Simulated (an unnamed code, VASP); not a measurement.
One calculation of Sn, two programs

```
Sn
1.0
    -1.89465    1.89465    1.95149
     1.89465   -1.89465    1.95149
     1.89465    1.89465   -1.95149
Sn
1
Direct
  0.00000 0.00000 0.00000
```

Change from the starting cell: strain +0.000 along x and y, +0.030 along z, atoms carried along.

Alike in both runs: task single point; functional PBEsol; k mesh 18 × 18 × 18; occupations gaussian, width 0.15 eV; no spin polarisation.

```csv
,VASP,unnamed code
version,VASP 6.6.1,unnamed code
potentials or method,"VASP PAW PBE potentials, release 64 (Sn_d)","scalar-relativistic, plane waves, PAW"
plane-wave cutoff (eV),520,420
valence electrons in the cell,14,14
```

```csv
,VASP,unnamed code,unnamed code less VASP
gap on the k mesh at the Fermi level (eV),none,none,-
pressure (GPa),-3.2,-3.2,-0.02
"traceless stress, the component that is largest in VASP (GPa)",0.42,0.42,+0.001
```

VASP's potentials were made for PBE, not for PBEsol. A gap of «none» marks a metal or a gap that the smearing closes.

Cost of the runs:

|  | VASP | unnamed code |
| --- | --- | --- |
| wall time | not given | 19 s |
| run on | 1 core | 1 thread |
| processor | Intel Xeon 6975P-C (Granite Rapids) | Intel Xeon at 2.5 GHz (Skylake/Cascade Lake) |
| launch command | `mpirun -np 1 vasp_std > vasp.out` | `dft run input.yaml --threads 1 --pin off --max-ram 2560MiB --backend cpu --events-out ev --progress --plain --runs-dir out` |

Each time is that of a single run on a host shared with other jobs, which can slow it. A run may also have computed things that aren't shown. The unnamed code was a development build.
